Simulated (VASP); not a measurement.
Input of a VASP 6.6.1 run:

The input INCAR:

```
PREC = Accurate ; ENCUT = 600
EDIFF = 1E-6 ; ISMEAR = -1
SIGMA = 0.1 ; LREAL = F
LASPH = T ; NELM = 120
ALGO = Normal ; ISIF = 2
LWAVE = F ; LCHARG = F
GGA = PE ; NBANDS = 24
GGA_COMPAT = F
```

Contents of KPOINTS:

```
regular mesh
0
Gamma
  3 3 3
```

File POSCAR:

```
TaF3
1.0
    3.9012000000      0.0000000000      0.0000000000
    0.0000000000      3.9012000000      0.0000000000
    0.0000000000      0.0000000000      3.9012000000
Ta F
1 3
Direct
   -0.0028335923     -0.0008125909      0.0020914442
    0.5075646518      0.0033203119      0.0043261851
   -0.0186854950      0.4938645008     -0.0259624917
    0.0381064256      0.0105554920      0.5017167311
```

Potentials or basis: VASP PAW PBE potentials, release 64 (Ta_pv, F).

Launch:

```sh
$ cat potpaw_PBE.64/Ta_pv/POTCAR potpaw_PBE.64/F/POTCAR > POTCAR
$ mpirun -np 1 vasp_std > vasp.out
```

(1) What does it give for the pressure?

(2) Estimate the band gap on the k mesh.

(3) Estimate the largest force.

Results:

(1) 26.5 GPa.

(2) zero (bands 16 and 17 overlap by 1.99 eV).

(3) 1.661 eV/Å.

Caveat: the k points lie up to 0.54 Å⁻¹ apart, too coarse for converged energies and pressures of a metal; spin-orbit coupling is left out, which moves the levels of the heavy elements; forces of over 1 eV/Å act on the atoms, so gaps and moduli don't describe the material at rest.

The PBE single point behind this (4 atoms in its input) took 24 s (wall time) on one MPI rank of AMD EPYC 7R13 (Zen 3). The host was shared, so the time is rough.
